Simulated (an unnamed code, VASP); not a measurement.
RbGeN: VASP beside the unnamed code

```
Rb Ge N
1.0
     1.49378   -6.95909    0.00000
     1.49378    6.95909    0.00000
     0.00000    0.00000    5.73567
Rb Ge N
2 2 2
Cartesian
  1.4938 2.3412 1.4339
  1.4938 -2.3412 4.3018
  1.4938 0.7541 4.3018
  1.4938 -0.7541 1.4339
  0.0000 0.0000 2.8678
  0.0000 0.0000 0.0000
```

Change from the starting cell: species swapped into the YAlGe type (Cmcm, No. 63).

Alike in both runs: functional PBE; k mesh 12 × 12 × 8; occupations gaussian, width 0.1 eV; no spin polarisation.

The unnamed code relaxed the structure, and its values are those at the end. VASP's run is a single point on that final structure, the one shown.

|  | VASP | unnamed code |
| --- | --- | --- |
| version | VASP 6.6.1 | unnamed code |
| potentials or method | VASP PAW PBE potentials, release 64 (Rb_sv, Ge_d, N) | scalar-relativistic, plane waves, PAW |
| plane-wave cutoff (eV) | 520 | 420 |
| valence electrons in the cell | 56 | 56 |

|  | VASP | unnamed code | unnamed code less VASP |
| --- | --- | --- | --- |
| gap on the k mesh at the Fermi level (eV) | none | none | - |
| pressure (GPa) | 0.2 | 0.0 | -0.18 |
| rms of the force components (eV/Å) | 0.008 | 0.002 | -0.0056 |

A gap of «none» marks a metal or a gap that the smearing closes.

Run times:

- unnamed code: 210 s of wall time on 1 thread of an Arm Neoverse V2, started by `dft run input.yaml --threads 1 --pin off --max-ram 2560MiB --backend cpu --events-out ev --progress --plain --runs-dir out`.

Each time is that of a single run on a host shared with other jobs, which can slow it. The unnamed code's time covers its whole relaxation, of 4 steps. The unnamed code was a development build. These times show the scale of the cost.
